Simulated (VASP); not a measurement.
Write the native input for VASP 6.6.1 that does the following.

```
Task                   : single point
Functional             : LDA
Potentials or basis    : VASP PAW LDA potentials, release 64 (Hf_pv, Ge_d, O)
Cutoff                 : 520 eV
k mesh                 : 1 × 1 × 1, shifted
Occupations            : fermi-dirac, width 0.01 eV
Spin                   : no spin polarisation
Dipole correction      : no
Further INCAR settings : ALGO = Normal; EDIFF = 1e-06; NBANDS = 104
```

The structure of Hf7GeO15 (a cell with a defect) lies in POSCAR:

```
Hf7GeO15
1.0
    0.0000000000      5.0697034800      5.1017273300
    5.2943205200      0.0000000000      5.1017273300
    5.2943205200      5.0697034800      0.0000000000
Hf Ge O
7 1 15
Direct
    0.2459978000      0.0049993800      0.0281411400
    0.2653129300      0.4768597500      1.0016824000
    0.7910205700      0.9796272400      0.4998305200
    0.1927597200      0.0511772300      0.5085999400
    0.7234889000      0.5235444500      0.0062077200
    0.2392446300      0.4955544000      0.4759091100
    0.7510612600      1.0038196900      0.9823088400
    0.6625287000      0.5474830500      0.5207519600
    0.0352232200      0.3181227100      0.0576862300
    0.7151284300      0.6582180300      0.2035876700
    0.3928735100      0.4538649100      0.6760597500
    0.9033148600      0.9558178000      0.1793312400
    0.1227198900      0.3887917800      0.3441497500
    0.5982218500      0.9022660700      0.8434390000
    0.3473835800      0.6531317300      0.1157895600
    0.8451189700      0.1698478900      0.6028909900
    0.1408341800      0.8637095500      0.4025147800
    0.6235127800      0.3543185000      0.9237526200
    0.4049100800      0.0815738300      0.1603647600
    0.9057507100      0.6065570300      0.6687046000
    0.2142221800      0.1483566900      0.7140540100
    0.0892628900      0.7987176300      0.8335166300
    0.5729458000      0.2712757100      0.3613837600
```

The input as run:

INCAR

```
SYSTEM = Hf7GeO15
ALGO     = Normal         ! electronic algorithm
EDIFF    = 1E-6           ! SCF threshold, eV
ENCUT    = 520            ! plane-wave cutoff, eV
GGA_COMPAT= .FALSE.      
ISIF     = 2              ! what is computed and relaxed
ISMEAR   = -1             ! smearing method
LASPH    = .TRUE.         ! aspherical terms in the spheres
LCHARG   = .TRUE.         ! write CHGCAR
LELF     = .TRUE.         ! ELF
LREAL    = .FALSE.        ! projectors in reciprocal space
LVHAR    = .TRUE.       
LWAVE    = .FALSE.        ! write WAVECAR
NBANDS   = 104            ! bands
NELM     = 120            ! most SCF steps
PREC     = Accurate       ! precision mode
SIGMA    = 0.01           ! smearing width, eV
```

KPOINTS

```
Automatic mesh
0
Gamma
  1 1 1
  0.25 0.25 0.25
```

Potentials or basis: VASP PAW LDA potentials, release 64 (Hf_pv, Ge_d, O).

The run is started by

```bash
$ cat potpaw_LDA.64/Hf_pv/POTCAR potpaw_LDA.64/Ge_d/POTCAR potpaw_LDA.64/O/POTCAR > POTCAR
$ mpirun -np 1 vasp_std > vasp.out
```

It gave:

```json
{"Pressure": "-14.3 GPa", "Largest force": "0.778 eV/Å", "Band gap on the k mesh": "2.12 eV"}
```

Caveat: spin-orbit coupling is left out, which moves the levels of the heavy elements.

Run time: 5.3 min on 1 thread of Intel Xeon 8481C, on a shared host, peak memory 0.37 GiB.
